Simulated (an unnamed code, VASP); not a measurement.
**Be: VASP beside the unnamed code**

INCAR

```
SYSTEM = Be
ALGO = Fast
EDIFF = 1E-6
ENCUT = 520
GGA = PE
ISIF = 2
ISMEAR = -1
LASPH = .True.
LCHARG = .False.
LREAL = .False.
LWAVE = .False.
NBANDS = 9
NELM = 100
PREC = Accurate
SIGMA = 0.05
```

KPOINTS

```
k-points
0
Gamma
  13 13 8
  0 0 0
```

The input POSCAR:

```
Be
1.0
    2.2853000000      0.0000000000      0.0000000000
   -1.1426500000      1.9791278553      0.0000000000
    0.0000000000      0.0000000000      3.5842000000
Be
2
Direct
    0.6882380000      0.3384440000      0.7501790000
    0.3173940000      0.6567560000      0.2585440000
```

The input input.yaml:

```yaml
crystal:
  lattice:
    - [2.2853, 0.0, 0.0]
    - [-1.14265, 1.9791278553, 0.0]
    - [0.0, 0.0, 3.5842]
  atoms:
    - { symbol: Be, position: [0.688238, 0.338444, 0.750179] }
    - { symbol: Be, position: [0.317394, 0.656756, 0.258544] }
kpoints:
  mp_grid: { grid: [13, 13, 8] }
scf:
  occupations: { method: fermi_dirac, width: 0.05 }
hamiltonian:
  xc: pbe
  pseudopotentials: { kind: all_electron, lapw: { basis_error: 0.001 } }
output:
  forces: true
  stress: true
  eigenvalues: true
  populations: true
```

Change from the starting cell: atoms moved at random, drawn with an rms of 0.05 Å.

Alike in both runs: task single point; functional PBE; k mesh 13 × 13 × 8; occupations fermi-dirac, width 0.05 eV; no spin polarisation.

```csv
,VASP,unnamed code
version,VASP 6.6.1,unnamed code
potentials or method,"VASP PAW PBE potentials, release 64 (Be), cutoff 520 eV","all-electron LAPW, scalar-relativistic"
```

The unnamed code gave:

* gap on the k mesh at the Fermi level (eV): none
* pressure (GPa): -2.6
* traceless stress, the component that is largest in VASP (GPa): 1.38
* rms of the force components (eV/Å): 0.208

Q: What did VASP give for the same quantities?

A: gap on the k mesh at the Fermi level (eV): none; pressure (GPa): -2.5; traceless stress, the component that is largest in VASP (GPa): 1.39; rms of the force components (eV/Å): 0.209.

Atom by atom the forces differ by 0.001 eV/Å (rms over components). A gap of «none» marks a metal or a gap that the smearing closes. The unnamed code ran all-electron here, and VASP with PAW potentials.

Time and hardware:

|  | VASP | unnamed code |
| --- | --- | --- |
| wall time | not given | 21 s |
| run on | 1 core | 1 thread |
| processor | Intel Xeon Platinum 8488C (Sapphire Rapids) | AMD EPYC 7R43 (Zen 3) |
| launch command | `mpirun -np 1 vasp_std > vasp.out` | `dft run input.yaml --threads 1 --pin off --max-ram 2560MiB --backend cpu --events-out ev --progress --plain --runs-dir out` |

Each time is that of a single run on a host shared with other jobs, which can slow it. A time includes anything else that the run computed. The unnamed code was a development build.
